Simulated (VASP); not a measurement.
Input of a VASP 6.6.1 run:

The input INCAR:

```
SYSTEM = Ge
ALGO = Normal
DIPOL = 0.5 0.5 0.292
EDIFF = 1E-6
ENCUT = 410
GGA_COMPAT = .False.
IDIPOL = 3
ISIF = 2
ISMEAR = 0
LASPH = .True.
LCHARG = .False.
LDIPOL = .True.
LREAL = .False.
LWAVE = .False.
NBANDS = 21
NELM = 120
NELMDL = -8
PREC = Accurate
SIGMA = 0.03
```

Contents of KPOINTS:

```
k-points
0
Gamma
  12 12 1
  0 0 0
```

File POSCAR:

```
Ge
1.0
    3.9515201622      0.0000000000      0.0000000000
   -1.9757600811      3.4221168440      0.0000000000
    0.0000000000      0.0000000000     25.1599999975
Ge
2
Direct
    0.3333333333      0.6666666667      0.2790766497
    0.6666666667      0.3333333333      0.3043891692
```

Potentials or basis: VASP PAW LDA potentials, release 64 (Ge_d).

Launch:

```console
$ cat potpaw_LDA.64/Ge_d/POTCAR > POTCAR
$ mpirun -np 1 vasp_std > vasp.out
```

(1) Predict the largest force.

(2) What does it give for the band gap on the k mesh?

Results:

(1) 0.003 eV/Å.

(2) zero (filled and empty bands touch).

The LDA single point behind this (2 atoms in its input) took 3.2 min (wall time) on one MPI rank of Intel Xeon (Emerald Rapids). The host was shared, so the time is rough.
